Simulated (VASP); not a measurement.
A run of VASP 6.6.1:

Contents of INCAR:

```
SYSTEM = ScF3
ALGO     = Normal         ! electronic algorithm
EDIFF    = 1E-6           ! SCF threshold, eV
ENCUT    = 600            ! plane-wave cutoff, eV
GGA      = CA             ! functional
GGA_COMPAT= .FALSE.      
ISIF     = 2              ! what is computed and relaxed
ISMEAR   = 0              ! smearing method
LASPH    = .TRUE.         ! aspherical terms in the spheres
LCHARG   = .FALSE.        ! write CHGCAR
LREAL    = .FALSE.        ! projectors in reciprocal space
LWAVE    = .FALSE.        ! write WAVECAR
NBANDS   = 24             ! bands
NELM     = 120            ! most SCF steps
PREC     = Accurate       ! precision mode
SIGMA    = 0.02           ! smearing width, eV
```

Contents of KPOINTS:

```
k-points
0
G
  5 5 5
  0 0 0
```

The input POSCAR:

```
ScF3
1.0
    3.2187933771      0.0000000000      0.0000000000
    0.0000000000      3.2187933771      0.0000000000
    0.0000000000      0.0000000000      3.2187933771
Sc F
1 3
Direct
    0.0000000000      0.0000000000      0.0000000000
    0.0000000000      0.5000000000      0.5000000000
    0.5000000000      0.0000000000      0.5000000000
    0.5000000000      0.5000000000      0.0000000000
```

Potentials or basis: VASP PAW LDA potentials, release 64 (Sc_sv, F).

Command:

```sh
$ cat potpaw_LDA.64/Sc_sv/POTCAR potpaw_LDA.64/F/POTCAR > POTCAR
$ mpirun -np 1 vasp_std > vasp.out
```

Hardware: 1 thread of Intel(R) Xeon(R) Processor (Emerald Rapids), with other jobs on the host.

**Question.** How long does it take, and how much memory?

**Answer.** Wall time 12 s on 1 thread of Intel(R) Xeon(R) Processor (Emerald Rapids), with other jobs on the host, peak memory 0.14 GiB. Counts: scf iterations 14, k points 10.
